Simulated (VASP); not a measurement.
# Sr (C2/m) in VASP: single point with PBEsol

Aim: the single point of Sr with PBEsol.

Everything below comes from runs of VASP 6.6.1. Logs are shortened: lines on timing, memory, paths and dates and some standing lists are left out, and cuts for length are marked.

## 1. The cell of the first run

The structure is monoclinic, space group C2/m (No. 12). Conventional cell: a = 18.626 Å, b = 10.979 Å, c = 4.307 Å, α = 90.00°, β = 90.53°, γ = 90.00°. Sr (site symmetry 2/m) has 2 Sr at 4.31 Å within 5.6 Å.

## 2. Single point, PBEsol (strained)

Contents of INCAR:

```
SYSTEM = Sr
  PREC = Accurate
  ENCUT = 520
  EDIFF = 1E-6
  ISMEAR = 0
  SIGMA = 0.05
  LREAL = .FALSE.
  LASPH = .TRUE.
  NELM = 80
  ALGO = Normal
  ISIF = 2
  LWAVE = .FALSE.
  LCHARG = .TRUE.
  GGA = PS
  LELF = .TRUE.
  LVHAR = .TRUE.
  NBANDS = 11
```

Contents of KPOINTS:

```
regular mesh
0
G
  6 6 8
  0 0 0
```

Contents of POSCAR:

```
Sr
1.0
   10.8098501130      0.0973504015      0.0428517569
   -5.3206171357      9.4103690109     -0.0428359035
    0.0172423364     -0.0099475018      4.3074451228
Sr
1
Direct
    0.0000000000      0.0000000000      0.0000000000
```

Potentials or basis: VASP PAW PBE potentials, release 64 (Sr_sv).

The run is started by

```
> cat potpaw_PBE.64/Sr_sv/POTCAR > POTCAR
> mpirun -np 1 vasp_std > vasp.out
```

OUTCAR:

```text
SYSTEM = Sr
   PREC = Accurate
   ENCUT = 520
   EDIFF = 1E-6
   ISMEAR = 0
   LREAL = .FALSE.
   LASPH = .TRUE.
   NELM = 80
   ISIF = 2
   GGA = PS

 ion  position               nearest neighbor table
   1  0.000  0.000  0.000-

  LATTYP: Found a base centered monoclinic cell.
 ALAT       =    20.5939069394
 B/A-ratio  =     0.5330966613
 C/A-ratio  =     0.2091633769
 COS(beta)  =    -0.4266671798

  Lattice vectors:

 A1 = (  -5.3378594721,   9.4203165127,  -4.3502810263)
 A2 = ( -10.8270924494,  -0.0874028997,  -4.3502968797)
 A3 = (   0.0172423364,  -0.0099475018,   4.3074451228)

Analysis of symmetry for initial positions (statically):
=====================================================================
 Subroutine PRICEL returns:
 Original cell was already a primitive cell.

 Routine SETGRP: Setting up the symmetry group for a
 base centered monoclinic supercell.

 Subroutine GETGRP returns: Found  4 space group operations
 (whereof  4 operations were pure point group operations)
 out of a pool of  4 trial point group operations.

The static configuration has the point symmetry C_2h.

Analysis of symmetry for dynamics (positions and initial velocities):
=====================================================================
 Subroutine PRICEL returns:
 Original cell was already a primitive cell.

 Routine SETGRP: Setting up the symmetry group for a
 base centered monoclinic supercell.

 Subroutine GETGRP returns: Found  4 space group operations
 (whereof  4 operations were pure point group operations)
 out of a pool of  4 trial point group operations.

The dynamic configuration has the point symmetry C_2h.

 Subroutine INISYM returns: Found  4 space group operations
 (whereof  4 operations are pure point group operations),
 and found     1 'primitive' translations

----------------------------------------------------------------------------------------

                                     Primitive cell

  volume of cell :     440.3952

  direct lattice vectors                    reciprocal lattice vectors
    10.809850113  0.097350402  0.042851757     0.092040561  0.052038549 -0.000248254
    -5.320617136  9.410369011 -0.042835904    -0.000953139  0.105727983  0.000247981
     0.017242336 -0.009947502  4.307445123    -0.000925126  0.000533729  0.232161115

  length of vectors
    10.810373390 10.810450802  4.307491119     0.105733330  0.105732570  0.232163571

  position of ions in fractional coordinates (direct lattice)
     0.000000000  0.000000000  0.000000000

  ion indices of the primitive-cell ions
   primitive index   ion index
                 1           1

----------------------------------------------------------------------------------------

 KPOINTS: regular mesh

Automatic generation of k-mesh.
 Grid dimensions read from file:
 generate k-points for:    6    6    8

 Generating k-lattice:

  Cartesian coordinates                     Fractional coordinates (reciprocal lattice)
     0.015340093  0.008673092 -0.000041376     0.166666667 -0.000000000  0.000000000
    -0.000158856  0.017621331  0.000041330     0.000000000  0.166666667  0.000000000
    -0.000115641  0.000066716  0.029020139     0.000000000  0.000000000  0.125000000

  Length of vectors
     0.017622222  0.017622095  0.029020446

  Shift w.r.t. Gamma in fractional coordinates (k-lattice)
     0.000000000  0.000000000  0.000000000

 Subroutine IBZKPT returns following result:
 ===========================================

 Found     89 irreducible k-points:

 Following reciprocal coordinates:
            Coordinates               Weight
  0.000000  0.000000  0.000000      1.000000
  0.166667 -0.000000  0.000000      4.000000
  0.333333 -0.000000  0.000000      4.000000
  0.500000 -0.000000  0.000000      2.000000
  0.166667  0.166667 -0.000000      2.000000
  0.333333  0.166667  0.000000      4.000000
[... 16 lines left out ...]
 -0.333333  0.166667  0.125000      4.000000
 -0.166667  0.166667  0.125000      2.000000
 [... further k-points ...]
   k-points           NKPTS =     89   k-points in BZ     NKDIM =     89   number of bands    NBANDS=     11
   number of dos      NEDOS =    301   number of ions     NIONS =      1
   total plane-waves  NPLWV = 204800
   dimension x,y,z NGX =    80 NGY =   80 NGZ =   32
   dimension x,y,z NGXF=   160 NGYF=  160 NGZF=   64
   ions per type =               1
   NGX,Y,Z   is equivalent  to a cutoff of  12.30, 12.30, 12.35 a.u.
   NGXF,Y,Z  is equivalent  to a cutoff of  24.61, 24.61, 24.70 a.u.
 SYSTEM =  Sr
   PREC   = accura    normal or accurate (medium, high low for compatibility)
   ISTART =      0    job   : 0-new  1-cont  2-samecut
   ICHARG =      2    charge: 1-file 2-atom 10-const
   ISPIN  =      1    spin polarized calculation?
   LNONCOLLINEAR =      F non collinear calculations
   LSORBIT =      F    spin-orbit coupling
   LASPH  =      T    aspherical Exc in radial PAW
   ENCUT  =  520.0 eV  38.22 Ry    6.18 a.u.  20.10 20.10  8.01*2*pi/ulx,y,z
   NELM   =     80;   NELMIN=  2; NELMDL= -5     # of ELM steps
   EDIFF  = 0.1E-05   stopping-criterion for ELM
   LREAL  =      F    real-space projection
[... 7 lines left out ...]
   TEBEG  =    0.0;   TEEND  =   0.0 temperature during run
   PSTRESS=    0.0 pullay stress
   NELECT =      10.0000    total number of electrons
   NUPDOWN=      -1.0000    fix difference up-down
   EMIN   =  10.00;   EMAX   =-10.00  energy-range for DOS
   EFERMI =   0.00;   METHOD = LEGACY
   ISMEAR =     0;   SIGMA  =   0.05  broadening in eV -4-tet -1-fermi 0-gaus
   EFERMI_NEDOS =   21; number of points for ismear=-14 and -15
   IALGO  =     38    algorithm
   IMIX   =      4    mixing-type and parameters
     AMIX     =   0.40;   BMIX     =  1.00
     AMIX_MAG =   1.60;   BMIX_MAG =  1.00
  volume/ion in A,a.u.               =     440.40      2971.93
  Fermi-wavevector in a.u.,A,eV,Ry     =   0.463583  0.876044  2.924014  0.214909
  Thomas-Fermi vector in A             =   1.451836
   LORBIT       =      0    0 simple, 1 ext, 2 COOP (PROOUT), +10 PAW based schemes
   GGA     = PS    functional components
   LHFCALC =     F    Hartree Fock is set to
   AEXX    =    0.0000 exact exchange contribution
   IVDW    =     0    specifies the selected vdW correction
   LEPSILON=     F    determine dielectric tensor
   LRPA    =     F    only Hartree local field effects (RPA)
 non-spin polarized calculation
 Gauss-broadening in eV      SIGMA  =   0.05
  energy-cutoff  :      520.00
  volume of cell :      440.40
 maximum number of plane-waves:     11910
   NGX = 41   NGY = 41   NGZ = 17

 number of electron      10.0000000 magnetization

 Free energy of the ion-electron system (eV)
  ---------------------------------------------------
  ext. energy  EPLUGINS =         0.00000000
  ---------------------------------------------------
  free energy    TOTEN  =        -0.29267238 eV

  energy without entropy =       -0.29267095  energy(sigma->0) =       -0.29267166

 E-fermi :  -1.4132     XC(G=0):  -2.2130

 val. band max:       -1.5544496240   @ k =   0.3333   0.3333   0.5000
 cond. band min:      -1.2748188157   @ k =   0.0000   0.0000   0.5000
 fundamental gap:      0.2796308083
 Fermi energy:        -1.4132431044

 k-point     1 :       0.0000    0.0000    0.0000
  band No.  band energies     occupation
      1     -39.7790      2.00000
      2     -21.7695      2.00000
      3     -21.7694      2.00000
      4     -21.6082      2.00000
      5      -3.7520      2.00000
      6      -1.1029      0.00000
      7      -1.0529      0.00000
      8      -1.0468      0.00000
      9      -0.6884      0.00000
     10      -0.6827      0.00000
     11       0.5037      0.00000

 k-point     2 :       0.1667   -0.0000    0.0000
  band No.  band energies     occupation
      1     -39.7790      2.00000
      2     -21.7695      2.00000
      3     -21.7694      2.00000
      4     -21.6082      2.00000
      5      -3.7500      2.00000
      6      -1.1434      0.00000
      7      -1.0596      0.00000
      8      -1.0415      0.00000
      9      -0.6889      0.00000
     10      -0.6703      0.00000
     11       0.5929      0.00000

 k-point     3 :       0.3333   -0.0000    0.0000
  band No.  band energies     occupation
      1     -39.7790      2.00000
      2     -21.7695      2.00000
      3     -21.7694      2.00000
      4     -21.6082      2.00000
      5      -3.7462      2.00000
      6      -1.2046      0.00000
      7      -1.0795      0.00000
      8      -1.0369      0.00000
      9      -0.6939      0.00000
     10      -0.6452      0.00000
     11       0.7948      0.00000

 k-point     4 :       0.5000   -0.0000    0.0000
  band No.  band energies     occupation
      1     -39.7790      2.00000
      2     -21.7695      2.00000
      3     -21.7694      2.00000
      4     -21.6082      2.00000
      5      -3.7442      2.00000
      6      -1.2313      0.00000
      7      -1.0887      0.00000
      8      -1.0365      0.00000
      9      -0.6969      0.00000
     10      -0.6334      0.00000
     11       0.7886      0.00000

 k-point     5 :       0.1667    0.1667   -0.0000
  band No.  band energies     occupation
      1     -39.7790      2.00000
      2     -21.7695      2.00000
      3     -21.7694      2.00000
      4     -21.6082      2.00000
      5      -3.7472      2.00000
      6      -1.1822      0.00000
      7      -1.0901      0.00000
      8      -1.0321      0.00000
      9      -0.6845      0.00000
     10      -0.6565      0.00000
     11       0.7481      0.00000
[... 211 lines left out ...]
 k-point    21 :       0.3333    0.1667    0.1250
  band No.  band energies     occupation
      1     -39.7784      2.00000
      2     -21.7683      2.00000
      3     -21.7682      2.00000
      4     -21.6211      2.00000
      5      -3.5618      2.00000
      6      -1.1756      0.00000
      7      -1.1019      0.00000
      8      -0.9245      0.00000
      9      -0.6093      0.00000
     10      -0.5746      0.00000
     11       0.5468      0.00000

 k-point    22 :       0.5000    0.1667    0.1250
  band No.  band energies     occupation
      1     -39.7784      2.00000
      2     -21.7683      2.00000
      3     -21.7682      2.00000
      4     -21.6211      2.00000
      5      -3.5616      2.00000
      6      -1.1788      0.00000
      7      -1.1006      0.00000
      8      -0.9241      0.00000
      9      -0.6103      0.00000
     10      -0.5737      0.00000
     11       0.5468      0.00000

 k-point    23 :      -0.3333    0.1667    0.1250
  band No.  band energies     occupation
      1     -39.7784      2.00000
      2     -21.7683      2.00000
      3     -21.7682      2.00000
      4     -21.6211      2.00000
      5      -3.5646      2.00000
      6      -1.1466      0.00000
      7      -1.0756      0.00000
      8      -0.9354      0.00000
      9      -0.6137      0.00000
     10      -0.5861      0.00000
     11       0.6108      0.00000

 k-point    24 :      -0.1667    0.1667    0.1250
  band No.  band energies     occupation
      1     -39.7784      2.00000
      2     -21.7683      2.00000
      3     -21.7682      2.00000
      4     -21.6211      2.00000
      5      -3.5679      2.00000
      6      -1.0986      0.00000
      7      -1.0558      0.00000
      8      -0.9547      0.00000
      9      -0.6136      0.00000
     10      -0.6015      0.00000
     11       0.5593      0.00000

 [... further k-points ...]

------------------------ aborting loop because EDIFF is reached ----------------------------------------

  FORCE on cell =-STRESS in cart. coord.  units (eV):
  Direction    XX          YY          ZZ          XY          YZ          ZX
  --------------------------------------------------------------------------------------
  -------------------------------------------------------------------------------------
  Total       -0.0057438     -0.0056131      0.5288034      0.0001132     -0.0012292      0.0021307
  in kB       -0.0208961     -0.0204208      1.9238101      0.0004120     -0.0044721      0.0077515
  external PRESSURE =       0.6274978 kB  Pullay stress =       0.0000000 kB

 VOLUME and BASIS-vectors are now :
 -----------------------------------------------------------------------------
  energy-cutoff  :      520.00
  volume of cell :      440.40
      direct lattice vectors                 reciprocal lattice vectors
    10.809850113  0.097350402  0.042851757     0.092040561  0.052038549 -0.000248254
    -5.320617136  9.410369011 -0.042835904    -0.000953139  0.105727983  0.000247981
     0.017242336 -0.009947502  4.307445123    -0.000925126  0.000533729  0.232161115

 POSITION                                       TOTAL-FORCE (eV/Angst)
 -----------------------------------------------------------------------------------
      0.00000      0.00000      0.00000         0.000000      0.000000      0.000000
 -----------------------------------------------------------------------------------
    total drift:                               -0.000000      0.000000      0.000000

  FREE ENERGIE OF THE ION-ELECTRON SYSTEM (eV)
  ---------------------------------------------------
  free  energy   TOTEN  =        -0.2926723780 eV

  energy  without entropy=       -0.2926709488  energy(sigma->0) =       -0.29267166
```

Wall time 9.4 min (1 thread of Intel Xeon 6975P-C, shared host); peak memory 0.75 GiB.

Results:

- Free energy: -0.2927 eV
- Pressure: 0.1 GPa

Caveat: the cell differs from its parent crystal (strained); the PAW data sets were made with another functional, which shifts forces and pressure a little.
